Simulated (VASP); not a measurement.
A run of VASP 6.6.1 is set up as follows.

Contents of INCAR:

```
PREC = Accurate ; ENCUT = 1340
EDIFF = 1E-6 ; ISMEAR = -1
SIGMA = 0.05 ; LREAL = F
LASPH = T ; NELM = 200
ALGO = Normal ; ISIF = 2
LWAVE = F ; LCHARG = F
ISPIN = 2 ; MAGMOM = 3 0
LORBIT = 11 ; LMAXMIX = 4
GGA = PE ; NBANDS = 22
GGA_COMPAT = F
```

The input KPOINTS:

```
Automatic mesh
0
Gamma
  10 10 10
```

POSCAR

```
FeO
1.0
    2.6124696300      0.0000000000      0.0000000000
    0.0000000000      2.6124696300      0.0000000000
    0.0000000000      0.0000000000      2.6124696300
Fe O
1 1
Direct
    0.0000000000      0.0000000000      0.0000000000
    0.5000000000      0.5000000000      0.5000000000
```

Potentials or basis: VASP PAW PBE potentials, release 64 (Fe_sv, O_h).

Run with:

```sh
$ cat potpaw_PBE.64/Fe_sv/POTCAR potpaw_PBE.64/O_h/POTCAR > POTCAR
$ mpirun -np 1 vasp_std > vasp.out
```

Question: Predict the net moment.

Answer: 4.00 μB per cell.

Question: Estimate the site moments.

Answer: Fe +3.41; O +0.28 μB.

Question: What does it give for the pressure?

Answer: 8.6 GPa.

Question: What does it give for the band gap on the k mesh?

Answer: Zero (filled and empty bands overlap).

Caveat: the cell stands under pressure; a cell with one magnetic atom can't hold antiferromagnetic order, which such compounds often take; semilocal functionals often make such compounds metallic where correlation or magnetic order opens a gap, which also shifts bond lengths. With open d or f shells a metallic result of PBE can be an artefact of self-interaction; +U or a hybrid may open a gap.

The PBE single point behind this (2 atoms in its input) took 42 s of wall time on one MPI rank of Intel Xeon 6975P-C (Granite Rapids). The host was shared, so the time is rough.
